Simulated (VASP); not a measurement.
# CuSn3 (I4/mmm) in VASP: notebook, part 2 of 2

VASP 6.6.1. Earlier steps stand in the parts before.

## (6) Single point, LDA (25.41 Å³/atom)

This run uses another cell than the first one, of 25.41 Å³/atom.

Input file INCAR:

```
  ALGO = Fast
  EDIFF = 1E-7
  ENCUT = 520
  ISIF = 2
  ISMEAR = -1
  LASPH = True
  LCHARG = True
  LELF = True
  LREAL = False
  LVHAR = True
  LWAVE = False
  NBANDS = 34
  NELM = 60
  PREC = Accurate
  SIGMA = 0.05
```

Input file KPOINTS:

```
k-points
0
Gamma
  8 8 8
```

Input file POSCAR:

```
CuSn3
1.0
   -2.2693787881      2.2693787881      4.9347995608
    2.2693787881     -2.2693787881      4.9347995608
    2.2693787881      2.2693787881     -4.9347995608
Sn Cu
3 1
Direct
    0.5000000000      0.5000000000      0.0000000000
    0.2500000000      0.7500000000      0.5000000000
    0.7500000000      0.2500000000      0.5000000000
    0.0000000000      0.0000000000      0.0000000000
```

Potentials or basis: VASP PAW LDA potentials, release 64 (Sn_d, Cu).

The run is started by

```sh
cat potpaw_LDA.64/Sn_d/POTCAR potpaw_LDA.64/Cu/POTCAR > POTCAR
mpirun -np 1 vasp_std > vasp.out
```

OUTCAR:

```text
EDIFF = 1E-7
   ENCUT = 520
   ISIF = 2
   ISMEAR = -1
   LASPH = True
   LREAL = False
   NELM = 60
   PREC = Accurate

 ion  position               nearest neighbor table
   1  0.500  0.500  0.000-   4 3.21   4 3.21   4 3.21   4 3.21   3 3.35   2 3.35   3 3.35   3 3.35
                             2 3.35   2 3.35   3 3.35   2 3.35
   2  0.250  0.750  0.500-   3 3.21   3 3.21   3 3.21   3 3.21   1 3.35   1 3.35   1 3.35   1 3.35

   3  0.750  0.250  0.500-   2 3.21   2 3.21   2 3.21   2 3.21   1 3.35   1 3.35   1 3.35   1 3.35

   4  0.000  0.000  0.000-   1 3.21   1 3.21   1 3.21   1 3.21

  LATTYP: Found a body centered tetragonal cell.
 ALAT       =     4.5387575762
 C/A-ratio  =     2.1745155928

  Lattice vectors:

 A1 = (  -2.2693787881,   2.2693787881,   4.9347995608)
 A2 = (   2.2693787881,  -2.2693787881,   4.9347995608)
 A3 = (   2.2693787881,   2.2693787881,  -4.9347995608)

Analysis of symmetry for initial positions (statically):
=====================================================================
 Subroutine PRICEL returns:
 Original cell was already a primitive cell.

 Routine SETGRP: Setting up the symmetry group for a
 body centered tetragonal supercell.

 Subroutine GETGRP returns: Found 16 space group operations
 (whereof 16 operations were pure point group operations)
 out of a pool of 16 trial point group operations.

The static configuration has the point symmetry D_4h.

Analysis of symmetry for dynamics (positions and initial velocities):
=====================================================================
 Subroutine PRICEL returns:
 Original cell was already a primitive cell.

 Routine SETGRP: Setting up the symmetry group for a
 body centered tetragonal supercell.

 Subroutine GETGRP returns: Found 16 space group operations
 (whereof 16 operations were pure point group operations)
 out of a pool of 16 trial point group operations.

[... 121 lines left out ...]
   IALGO  =     68    algorithm
   IMIX   =      4    mixing-type and parameters
     AMIX     =   0.40;   BMIX     =  1.00
     AMIX_MAG =   1.60;   BMIX_MAG =  1.00
  volume/ion in A,a.u.               =      25.41       171.51
  Fermi-wavevector in a.u.,A,eV,Ry     =   1.317606  2.489915 23.620885  1.736086
  Thomas-Fermi vector in A             =   2.447635
   LORBIT       =      0    0 simple, 1 ext, 2 COOP (PROOUT), +10 PAW based schemes
   GGA     = CA    functional components
   LHFCALC =     F    Hartree Fock is set to
   AEXX    =    0.0000 exact exchange contribution
   IVDW    =     0    specifies the selected vdW correction
   LEPSILON=     F    determine dielectric tensor
   LRPA    =     F    only Hartree local field effects (RPA)
 non-spin polarized calculation
 RMM-DIIS sequential band-by-band and
  energy-cutoff  :      520.00
  volume of cell :      101.66
 maximum number of plane-waves:      2762
 NGX is ok and might be reduce to    48

 number of electron      53.0000011 magnetization

 Free energy of the ion-electron system (eV)
  ---------------------------------------------------
  ext. energy  EPLUGINS =         0.00000000
  ---------------------------------------------------
  free energy    TOTEN  =       -16.81143507 eV

  energy without entropy =      -16.79508486  energy(sigma->0) =      -16.80325996

 E-fermi :   6.7477     XC(G=0): -10.5337

 val. band max:        6.7466120363   @ k =   0.3750   0.2500  -0.0000
 cond. band min:       6.7604315648   @ k =   0.3750   0.1250   0.1250
 fundamental gap:      0.0138195285
 Fermi energy:         6.7476854957

 k-point     1 :       0.0000    0.0000    0.0000
  band No.  band energies     occupation
      1     -14.7356      2.00000
      2     -14.6366      2.00000
      3     -14.6313      2.00000
      4     -14.5889      2.00000
      5     -14.5889      2.00000
      6     -14.5882      2.00000
[... 877 lines left out ...]
     33      12.3510      0.00000
     34      13.2040      0.00000

 [... further k-points ...]

------------------------ aborting loop because EDIFF is reached ----------------------------------------

  FORCE on cell =-STRESS in cart. coord.  units (eV):
  Direction    XX          YY          ZZ          XY          YZ          ZX
  --------------------------------------------------------------------------------------
  -------------------------------------------------------------------------------------
  Total       -4.4724716     -4.4724716     -4.5848308      0.0000000      0.0000000      0.0000000
  in kB      -70.4879187    -70.4879187    -72.2587427      0.0000000      0.0000000      0.0000000
  external PRESSURE =     -71.0781934 kB  Pullay stress =       0.0000000 kB

 VOLUME and BASIS-vectors are now :
 -----------------------------------------------------------------------------
  energy-cutoff  :      520.00
  volume of cell :      101.66
      direct lattice vectors                 reciprocal lattice vectors
    -2.269378788  2.269378788  4.934799561     0.000000000  0.220324612  0.101321238
     2.269378788 -2.269378788  4.934799561     0.220324612  0.000000000  0.101321238
     2.269378788  2.269378788 -4.934799561     0.220324612  0.220324612  0.000000000

 POSITION                                       TOTAL-FORCE (eV/Angst)
 -----------------------------------------------------------------------------------
      0.00000      0.00000      4.93480         0.000000      0.000000      0.000000
      2.26938      0.00000      2.46740         0.000000      0.000000     -0.000000
      0.00000      2.26938      2.46740        -0.000000     -0.000000     -0.000000
      0.00000      0.00000      0.00000         0.000000      0.000000      0.000000
 -----------------------------------------------------------------------------------
    total drift:                                0.000000     -0.000000      0.000000

  FREE ENERGIE OF THE ION-ELECTRON SYSTEM (eV)
  ---------------------------------------------------
  free  energy   TOTEN  =       -16.8114350657 eV

  energy  without entropy=      -16.7950848608  energy(sigma->0) =      -16.80325996
```

It took 4.9 min on 1 thread of Intel Xeon Platinum 8559C (Emerald Rapids), shared host; peak memory 0.36 GiB.

What came out:

```yaml
Free_energy: -16.8114 eV
Pressure: -7.1 GPa
Band_gap_on_the_k_mesh: zero (an odd number of electrons rules out a gap without spin polarisation)
```

Stress tensor (GPa, compression positive):
```
-7.05  0.00  0.00
 0.00 -7.05  0.00
 0.00  0.00 -7.23
```

Levels at points of the mesh, in eV from the Fermi level:
| k point | band 23 | band 24 | band 25 | band 26 | band 27 | band 28 | band 29 | band 30 |
| --- | --- | --- | --- | --- | --- | --- | --- | --- |
| (0.00, 0.00, 0.00) | -2.26 | -1.98 | -0.94 | -0.94 | -0.04 | -0.04 | 0.39 | 1.46 |
| (0.50, 0.00, 0.00) | -2.18 | -1.92 | -0.03 | -0.03 | -0.02 | 0.32 | 2.06 | 2.60 |
| (0.50, 0.50, 0.00) | -2.17 | -2.13 | -2.04 | -1.97 | 0.25 | 0.82 | 0.88 | 1.34 |
| (0.50, 0.50, 0.50) | -2.26 | -2.26 | -2.02 | -0.88 | 2.68 | 2.69 | 2.69 | 2.73 |

Caveat: the cell stands under tension; spin-orbit coupling is left out, which moves the levels of the heavy elements.

## (7) Single point, LDA (25.90 Å³/atom)

This run uses another cell than the first one, of 25.90 Å³/atom.

Input file INCAR:

```
ALGO = Fast
EDIFF = 1E-6
ENCUT = 520
GGA = CA
ISIF = 2
ISMEAR = -1
LASPH = T
LCHARG = T
LELF = T
LREAL = F
LVHAR = T
LWAVE = F
NBANDS = 34
NELM = 80
PREC = Accurate
SIGMA = 0.05
```

KPOINTS is that of step 6.

Input file POSCAR:

```
CuSn3
1.0
   -2.2838338198      2.2838338198      4.9662322526
    2.2838338198     -2.2838338198      4.9662322526
    2.2838338198      2.2838338198     -4.9662322526
Sn Cu
3 1
Direct
    0.5000000000      0.5000000000      0.0000000000
    0.2500000000      0.7500000000      0.5000000000
    0.7500000000      0.2500000000      0.5000000000
    0.0000000000      0.0000000000      0.0000000000
```

The run is started by

```sh
cat potpaw_LDA.64/Sn_d/POTCAR potpaw_LDA.64/Cu/POTCAR > POTCAR
mpirun -np 1 vasp_std > vasp.out
```

It took 4.5 min on 1 thread of Intel Xeon Platinum 8559C (Emerald Rapids), shared host; peak memory 0.36 GiB.

The run converged. Its results:

```yaml
Free_energy: -16.7224 eV
Pressure: -7.7 GPa
Band_gap_on_the_k_mesh: zero (an odd number of electrons rules out a gap without spin polarisation)
```

Stress tensor (GPa, compression positive):
```
-7.70  0.00  0.00
 0.00 -7.70  0.00
 0.00  0.00 -7.84
```

Levels at points of the mesh, in eV from the Fermi level:
| k point | band 24 | band 25 | band 26 | band 27 | band 28 | band 29 |
| --- | --- | --- | --- | --- | --- | --- |
| (0.00, 0.00, 0.00) | -1.95 | -0.91 | -0.91 | -0.01 | -0.01 | 0.38 |
| (0.50, 0.00, 0.00) | -1.88 | -0.05 | -0.03 | -0.02 | 0.33 | 2.02 |
| (0.50, 0.50, 0.00) | -2.08 | -2.00 | -1.94 | 0.25 | 0.81 | 0.88 |
| (0.50, 0.50, 0.50) | -2.21 | -2.00 | -0.89 | 2.63 | 2.66 | 2.66 |

Caveat: the cell stands under tension; spin-orbit coupling is left out, which moves the levels of the heavy elements.

## (8) Summary

```tsv
cell	further INCAR settings	gap on the mesh (eV)	pressure (GPa)
a = 5.732 Å, angles 134.6, 134.6, 66.1°, 4 atoms	ALGO = Fast; EDIFF = 1e-06; NBANDS = 34	none	-3.8
a = 5.771 Å, angles 134.6, 134.6, 66.1°, 4 atoms	ALGO = Fast; EDIFF = 1e-06; NBANDS = 34	none	-4.8
a = 5.810 Å, angles 134.6, 134.6, 66.1°, 4 atoms	ALGO = Fast; EDIFF = 1e-06; NBANDS = 34	none	-5.6
a = 5.849 Å, angles 134.6, 134.6, 66.1°, 4 atoms	ALGO = Fast; EDIFF = 1e-06; NBANDS = 34	none	-6.4
a = 5.887 Å, angles 134.6, 134.6, 66.1°, 4 atoms	ALGO = Fast; EDIFF = 1e-07; NBANDS = 34	none	-7.1
a = 5.924 Å, angles 134.6, 134.6, 66.1°, 4 atoms	ALGO = Fast; EDIFF = 1e-06; NBANDS = 34	none	-7.7
```

Alike in all rows: task single point; level LDA; potentials or basis VASP PAW LDA potentials, release 64 (Sn_d, Cu); no spin polarisation; k mesh 8 × 8 × 8; cutoff (eV) 520; smearing fermi-dirac 0.05 eV.

Caveats: the cell stands under tension; spin-orbit coupling is left out, which moves the levels of the heavy elements.

Absolute energies hang on the potentials; compare differences alone.

The gap in the log of VASP goes by the Fermi energy; the results here count the filled bands.